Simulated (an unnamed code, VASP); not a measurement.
**Mg3InP: VASP beside the unnamed code**

File POSCAR:

```
Mg3InP
1.0
    4.3038650000      0.0000000000      0.0000000000
    0.0000000000      4.3038650000      0.0000000000
    0.0000000000      0.0000000000      4.3038650000
P In Mg
1 1 3
Direct
    0.0000000000      0.0000000000      0.0000000000
    0.5000000000      0.5000000000      0.5000000000
    0.0000000000      0.5000000000      0.5000000000
    0.5000000000      0.0000000000      0.5000000000
    0.5000000000      0.5000000000      0.0000000000
```

INCAR.step1

```
SYSTEM = Mg3InP
PREC = Accurate
ENCUT = 660
ISMEAR = 0
SIGMA = 0.0147
LREAL = .False.
LASPH = .True.
NELM = 120
NBANDS = 20
GGA = PE
ALGO = Normal
EDIFF = 1E-5
LWAVE = .True.
LCHARG = .False.
GGA_COMPAT = .False.
```

Contents of INCAR.step2:

```
SYSTEM = Mg3InP
PREC = Accurate
ENCUT = 660
EDIFF = 1E-6
ISMEAR = 0
SIGMA = 0.0147
LREAL = .False.
LASPH = .True.
NELM = 120
ALGO = Normal
ISIF = 2
LWAVE = .False.
LCHARG = .True.
METAGGA = R2SCAN
LMIXTAU = .True.
LELF = .True.
LVHAR = .True.
NBANDS = 20
ISTART = 1
GGA_COMPAT = .False.
```

The input KPOINTS:

```
regular mesh
0
Gamma
  6 6 6
  0 0 0
```

Input for the unnamed code:

```yaml
crystal:
  lattice:
    - [4.303865, 0.0, 0.0]
    - [0.0, 4.303865, 0.0]
    - [0.0, 0.0, 4.303865]
  atoms:
    - { symbol: P, position: [0.0, 0.0, 0.0] }
    - { symbol: In, position: [0.5, 0.5, 0.5] }
    - { symbol: Mg, position: [0.0, 0.5, 0.5] }
    - { symbol: Mg, position: [0.5, 0.0, 0.5] }
    - { symbol: Mg, position: [0.5, 0.5, 0.0] }
  symmetry: { tolerance: 0.0003 }
kpoints:
  mp_grid: { grid: [6, 6, 6], shift: [0, 0, 0] }
  band_path:
    path:
      - [0.0, 0.0, 0.0]
      - [0.0, 0.5, 0.0]
      - [0.5, 0.5, 0.0]
      - [0.0, 0.0, 0.0]
      - [0.5, 0.5, 0.5]
      - [0.0, 0.5, 0.0]
      - [0.5, 0.5, 0.5]
      - [0.5, 0.5, 0.0]
    npoints: 8
magnetization:
  spin_polarized: false
scf:
  occupations: { method: gaussian, width: 0.0147 }
  lower_state_search: "off"
  max_iter: 200
hamiltonian:
  pseudopotentials: { kind: paw }
  xc: r2scan
basis:
  ecutwfc: 500
  fft_grid_basis: typed
output:
  forces: true
  stress: true
  eigenvalues: true
  bader: true
  populations: true
  elf: true
  write_potential: true
  volumetric_format: npy
  dos:
    e_range: [-12, 8]
    de: 0.05
    projected: { site_lists: { In: [In], Mg: [Mg], P: [P] } }
checkpoint:
  read: saved_state
```

Alike in both runs: task single point; functional r2SCAN; k mesh 6 × 6 × 6; occupations gaussian, width 0.0147 eV; no spin polarisation.

```csv
,VASP,unnamed code
version,VASP 6.6.1,unnamed code
potentials or method,"VASP PAW PBE potentials, release 64 (P, In_d, Mg)",PAW plane waves
plane-wave cutoff (eV),660,500
valence electrons in the cell,24,48
```

The unnamed code gave:

| Property | Result |
| --- | --- |
| pressure (GPa) | 58.2 |

Q: What did VASP give for the same quantities?

A: Pressure (GPa): 58.1.

VASP's potentials were made for PBE, not for r2SCAN. Both programs put the cell under a high pressure, so it lies far from rest at this level. VASP's potentials hold 24 valence electrons a cell and the unnamed code's 48, so a difference there can come from the potentials and not from the codes.
